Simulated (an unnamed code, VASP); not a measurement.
# One calculation of SiC, two programs

INCAR

```
SYSTEM = SiC
PREC = Accurate ; ENCUT = 520
EDIFF = 1E-6 ; ISMEAR = 0
SIGMA = 0.05 ; LREAL = Auto
LASPH = .TRUE. ; NELM = 100
ALGO = Normal ; ISIF = 2
LWAVE = .FALSE. ; LCHARG = .TRUE.
GGA = PE ; LELF = .TRUE.
LVHAR = .TRUE. ; NBANDS = 46
```

Contents of KPOINTS:

```
Automatic mesh
0
G
  9 5 3
  0 0 0
```

The input POSCAR:

```
SiC
1.0
    1.5458832036     -2.6775482513      0.0000000000
    0.0000000000      0.0000000000     -5.0740211774
   11.8733754334      6.8550965024      0.0000000000
Si C
8 8
Direct
    0.5000000000      0.9954364687      0.6509872497
    0.0000000000      0.9954364687      0.0650987249
    0.5000000000      0.9954364687      0.2603948999
    0.0000000000      0.9954364687      0.4556910748
    0.0000000000      0.4954364687      0.7160859747
    0.5000000000      0.4954364687      0.1301974500
    0.0000000000      0.4954364687      0.3254936249
    0.5000000000      0.4954364687      0.5207897998
    0.5000000000      0.6195635313      0.6509872497
    0.0000000000      0.6195635313      0.0650987249
    0.5000000000      0.6195635313      0.2603948999
    0.0000000000      0.6195635313      0.4556910748
    0.0000000000      0.1195635313      0.7160859747
    0.5000000000      0.1195635313      0.1301974500
    0.0000000000      0.1195635313      0.3254936249
    0.5000000000      0.1195635313      0.5207897998
```

Input for the unnamed code:

```yaml
crystal:
  lattice:
    - [1.5458832036, -2.6775482513, 0.0]
    - [0.0, 0.0, -5.0740211774]
    - [11.8733754334, 6.8550965024, 0.0]
  atoms:
    - { symbol: Si, position: [0.5, 0.9954364687, 0.6509872497] }
    - { symbol: Si, position: [0.0, 0.9954364687, 0.0650987249] }
    - { symbol: Si, position: [0.5, 0.9954364687, 0.2603948999] }
    - { symbol: Si, position: [0.0, 0.9954364687, 0.4556910748] }
    - { symbol: Si, position: [0.0, 0.4954364687, 0.7160859747] }
    - { symbol: Si, position: [0.5, 0.4954364687, 0.13019745] }
    - { symbol: Si, position: [0.0, 0.4954364687, 0.3254936249] }
    - { symbol: Si, position: [0.5, 0.4954364687, 0.5207897998] }
    - { symbol: C, position: [0.5, 0.6195635313, 0.6509872497] }
    - { symbol: C, position: [0.0, 0.6195635313, 0.0650987249] }
    - { symbol: C, position: [0.5, 0.6195635313, 0.2603948999] }
    - { symbol: C, position: [0.0, 0.6195635313, 0.4556910748] }
    - { symbol: C, position: [0.0, 0.1195635313, 0.7160859747] }
    - { symbol: C, position: [0.5, 0.1195635313, 0.13019745] }
    - { symbol: C, position: [0.0, 0.1195635313, 0.3254936249] }
    - { symbol: C, position: [0.5, 0.1195635313, 0.5207897998] }
basis:
  ecutwfc: 420
kpoints:
  mp_grid: { grid: [9, 5, 3] }
hamiltonian:
  xc: pbe
scf:
  occupations: { method: gaussian, width: 0.05 }
output:
  forces: true
  stress: true
  eigenvalues: true
```

Alike in both runs: task single point; functional PBE; k mesh 9 × 5 × 3; occupations gaussian, width 0.05 eV; no spin polarisation.

|  | VASP | unnamed code |
| --- | --- | --- |
| version | VASP 6.6.1 | unnamed code |
| potentials or method | VASP PAW PBE potentials, release 64 (Si, C) | scalar-relativistic, plane waves, PAW |
| plane-wave cutoff (eV) | 520 | 420 |
| valence electrons in the cell | 64 | 64 |

```csv
,VASP,unnamed code,unnamed code less VASP
gap on the k mesh at the Fermi level (eV),0.48,0.49,+0.009
least direct gap on the mesh (eV),0.52,0.53,+0.010
pressure (GPa),-3.1,-3.1,+0.02
"traceless stress, the component that is largest in VASP (GPa)",-3.60,-3.65,-0.046
rms of the force components (eV/Å),0.921,0.924,+0.0027
```

Atom by atom the forces differ by 0.006 eV/Å (rms over components).

Cost of the runs:

|  | unnamed code | VASP |
| --- | --- | --- |
| wall time | 9.1 s | not given |
| run on | 2 threads | 1 core |
| processor | Intel Xeon 6975P-C (Granite Rapids) | AMD EPYC 9R45 (Zen 5) |
| launch command | `dft run input.yaml --threads 2 --pin off --max-ram 5120MiB --backend cpu --events-out ev --progress --plain --runs-dir out` | `mpirun -np 1 vasp_std > vasp.out` |

Each time is that of a single run on a host shared with other jobs, which can slow it. A run may also have computed things that aren't shown. The unnamed code was a development build.
